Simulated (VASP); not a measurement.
# PbC2 (I4/mmm) in VASP: vibrations by perturbation theory with PBEsol

Aim: the vibrations by perturbation theory of PbC2 with PBEsol.

All numbers are computed with VASP 6.6.1; they aren't measurements. Logs are shortened: lines on timing, memory, paths and dates and some standing lists are left out, and cuts for length are marked.

## Step 1: The cell of the first run

The structure is tetragonal, space group I4/mmm (No. 139). Conventional cell: a = 3.712 Å, b = 3.712 Å, c = 6.326 Å, α = 90.00°, β = 90.00°, γ = 90.00°. Pb (site symmetry 4/mmm) has 10 C at 2.53 to 2.70 Å within 3.3 Å. C (site symmetry 4mm) has 1 C at 1.26 Å within 1.7 Å.

## Step 2: Vibrations by perturbation theory, PBEsol

INCAR

```
PREC = Accurate
ENCUT = 520
EDIFF = 1E-8
ISMEAR = 0
SIGMA = 0.01
LREAL = False
LASPH = True
NELM = 60
ALGO = Normal
ISIF = 2
LWAVE = False
LCHARG = True
GGA = PS
IBRION = 8
NSW = 1
```

KPOINTS

```
Automatic mesh
0
Gamma
  10 10 10
```

POSCAR

```
PbC2
1.0
   -1.8561921119      1.8561921119      3.1628212427
    1.8561921119     -1.8561921119      3.1628212427
    1.8561921119      1.8561921119     -3.1628212427
Pb C
1 2
Direct
    0.0000000000      0.0000000000      0.0000000000
    0.5993821515      0.5993821515      0.0000000000
    0.4006178485      0.4006178485      0.0000000000
```

Potentials or basis: VASP PAW PBE potentials, release 64 (Pb_d, C).

Run with:

```console
$ cat potpaw_PBE.64/Pb_d/POTCAR potpaw_PBE.64/C/POTCAR > POTCAR
$ mpirun -np 1 vasp_std > vasp.out
```

OUTCAR:

```text
PREC = Accurate
   ENCUT = 520
   EDIFF = 1E-8
   ISMEAR = 0
   LREAL = False
   LASPH = True
   NELM = 60
   ISIF = 2
   GGA = PS
   IBRION = 8
   NSW = 1

 ion  position               nearest neighbor table
   1  0.000  0.000  0.000-   2 2.53   3 2.53   2 2.70   3 2.70   2 2.70   2 2.70   2 2.70   3 2.70
                             3 2.70   3 2.70
   2  0.599  0.599  0.000-   3 1.26   1 2.53   1 2.70   1 2.70   1 2.70   1 2.70
   3  0.401  0.401  0.000-   2 1.26   1 2.53   1 2.70   1 2.70   1 2.70   1 2.70

  LATTYP: Found a body centered tetragonal cell.
 ALAT       =     3.7123842238
 C/A-ratio  =     1.7039299017

  Lattice vectors:

 A1 = (  -1.8561921119,   1.8561921119,   3.1628212427)
 A2 = (   1.8561921119,  -1.8561921119,   3.1628212427)
 A3 = (   1.8561921119,   1.8561921119,  -3.1628212427)

Analysis of symmetry for initial positions (statically):
=====================================================================
 Subroutine PRICEL returns:
 Original cell was already a primitive cell.

 Routine SETGRP: Setting up the symmetry group for a
 body centered tetragonal supercell.

 Subroutine GETGRP returns: Found 16 space group operations
 (whereof 16 operations were pure point group operations)
 out of a pool of 16 trial point group operations.

The static configuration has the point symmetry D_4h.

Analysis of symmetry for dynamics (positions and initial velocities):
=====================================================================
 Subroutine PRICEL returns:
 Original cell was already a primitive cell.

 Routine SETGRP: Setting up the symmetry group for a
 body centered tetragonal supercell.

 Subroutine GETGRP returns: Found 16 space group operations
 (whereof 16 operations were pure point group operations)
 out of a pool of 16 trial point group operations.

The dynamic configuration has the point symmetry D_4h.

[... 610 lines left out ...]
 POSITION                                       TOTAL-FORCE (eV/Angst)
 -----------------------------------------------------------------------------------
      0.00000      0.00000      0.00000        -0.000000     -0.000000     -0.000000
      0.00000      0.00000      3.79148        -0.000000     -0.000000      0.150152
      0.00000      0.00000      2.53417         0.000000      0.000000     -0.150152
 -----------------------------------------------------------------------------------
    total drift:                               -0.000000     -0.000000     -0.000000

  FREE ENERGIE OF THE ION-ELECTRON SYSTEM (eV)
  ---------------------------------------------------
  free  energy   TOTEN  =       -18.6996421559 eV

  energy  without entropy=      -18.6996421559  energy(sigma->0) =      -18.69964216

[... ionic steps 2 to 3 ...]

--------------------------------------- Ionic step        4  -------------------------------------------

------------------------ aborting loop because EDIFF is reached ----------------------------------------
[... 11 lines left out ...]
[... ionic steps 8 to 8 ...]

--------------------------------------- Ionic step        9  -------------------------------------------

 Free energy of the ion-electron system (eV)
  ---------------------------------------------------
  ---------------------------------------------------
  free energy    TOTEN  =        -0.13802532 eV

  energy without entropy =       -0.13802532

------------------------ aborting loop because EDIFF is reached ----------------------------------------

 INTERNAL STRAIN TENSOR  FOR ION    2  DIRECTION 3   (eV/Angst):
 -----------------------------------------------------------------------------
    -0.68134  0.00000  0.00000
     0.00000 -0.68134 -0.00000
     0.00000  0.00000-80.87499

 INTERNAL STRAIN TENSOR FOR ION    3 for displacements in x,y,z  (eV/Angst):
          X           Y           Z          XY          YZ          ZX
  --------------------------------------------------------------------------------
  x     0.00000     0.00000     0.00000     0.00000     0.00000    -2.02050
  y     0.00000     0.00000     0.00000     0.00000    -2.37514     0.00000
  z     0.68134     0.68134    80.87499     0.00000     0.00000     0.00000

 SECOND DERIVATIVES (NOT SYMMETRIZED)
 ------------------------------------
               1X          1Y          1Z          2X          2Y          2Z          3X          3Y          3Z
  1X    -4.580078    0.000000    0.000000    2.290039    0.000000    0.000000    2.290039    0.000000    0.000000
  1Y     0.000000   -4.580078    0.000000    0.000000    2.290039    0.000000    0.000000    2.290039    0.000000
  1Z     0.000000    0.000000   -3.358343    0.000000   -0.000000    1.679171    0.000000   -0.000000    1.679171
  2X     2.284289    0.000000    0.000000   -0.190512    0.000000    0.000000   -2.093776    0.000000    0.000000
  2Y     0.000000    2.284289    0.000000    0.000000   -0.190512    0.000000    0.000000   -2.093776    0.000000
  2Z     0.000000   -0.000000    1.676763    0.000000    0.000000  -79.250103    0.000000    0.000000   77.573341
  3X     2.284289    0.000000    0.000000   -2.093776    0.000000    0.000000   -0.190512    0.000000    0.000000
  3Y     0.000000    2.284289    0.000000    0.000000   -2.093776    0.000000    0.000000   -0.190512    0.000000
  3Z     0.000000   -0.000000    1.676763    0.000000    0.000000   77.573341    0.000000    0.000000  -79.250103

 Eigenvectors and eigenvalues of the dynamical matrix
 ----------------------------------------------------

   1 f  =   56.489358 THz   354.933101 2PiTHz 1884.282144 cm-1   233.621106 meV
             X         Y         Z           dx          dy          dz
      0.000000  0.000000  0.000000    -0.000000    0.000000   -0.000000
      0.000000  0.000000  3.791477     0.000000   -0.000000    0.707107
      0.000000  0.000000  2.534165     0.000000   -0.000000   -0.707107
[... 43 lines left out ...]
   9 f/i=    6.223155 THz    39.101239 2PiTHz  207.582121 cm-1    25.736891 meV
             X         Y         Z           dx          dy          dz
      0.000000  0.000000  0.000000     0.000000    0.000000    0.000000
      0.000000  0.000000  3.791477    -0.003446   -0.707098    0.000000
      0.000000  0.000000  2.534165     0.003446    0.707098    0.000000

--------------------------------------------------------------------------------------------------------

 ELASTIC MODULI CONTR FROM IONIC RELAXATION (kBar)
 Direction    XX          YY          ZZ          XY          YZ          ZX
 --------------------------------------------------------------------------------
 XX          -0.2176     -0.2176    -25.8301      0.0000      0.0000      0.0000
 YY          -0.2176     -0.2176    -25.8301      0.0000      0.0000      0.0000
 ZZ         -25.8301    -25.8301  -3066.0386      0.0000      0.0000      0.0000
 XY           0.0000      0.0000      0.0000      0.0000      0.0000      0.0000
 YZ           0.0000      0.0000      0.0000      0.0000      0.0000     -0.0000
 ZX           0.0000      0.0000      0.0000      0.0000     -0.0000      0.0000
 --------------------------------------------------------------------------------
```

stdout:

```text
POSCAR found type information on POSCAR PbC
 POSCAR found :  2 types and       3 ions
 scaLAPACK will be used
 -----------------------------------------------------------------------------
|                                                                             |
|                                                                             |
|     You enforced a specific xc type in the INCAR file but a different       |
|     I HOPE YOU KNOW WHAT YOU ARE DOING!                                     |
|                                                                             |
 -----------------------------------------------------------------------------

 LDA part: xc-table for (Slater+PW92), standard interpolation
 POSCAR, INCAR and KPOINTS ok, starting setup
 FFT: planning ... GRIDC
 FFT: planning ... GRID_SOFT
 FFT: planning ... GRID
 WAVECAR not read
 entering main loop
 Linear response reoptimize wavefunctions to high precision
 Linear response DOF=           4
 Linear response progress:
 first order change of Fermi-energy  -0.15103E+00
 force on displaced ion       1 direction 1 :  -4.580   0.000   0.000
 Linear response progress:
 first order change of Fermi-energy   0.99040E-03
 force on displaced ion       1 direction 3 :  -0.000  -0.000  -3.358
 Linear response progress:
 first order change of Fermi-energy   0.73369E-05
 force on displaced ion       2 direction 1 :  -0.191  -0.000  -0.000
 Linear response progress:
 first order change of Fermi-energy   0.17128E+01
 force on displaced ion       2 direction 3 :   0.000   0.000 -79.250
 Linear response finished
```

Wall time 5.1 min (1 thread of Intel Xeon Platinum 8488C (Sapphire Rapids), shared host); peak memory 0.62 GiB.

Results:

```
Highest phonon frequency at Γ : 1884 cm⁻¹
Most unstable mode            : 208i cm⁻¹
```

Phonon frequencies in cm⁻¹ (negative: imaginary):
```
              q point                       frequencies
(0.000, 0.000, 0.000)  -208 -208 0 0 0 206 240 240 1884
```

Caveat: the cell stands under pressure or tension, which shifts response properties; some modes are imaginary; spin-orbit coupling is left out, which moves the levels of the heavy elements.
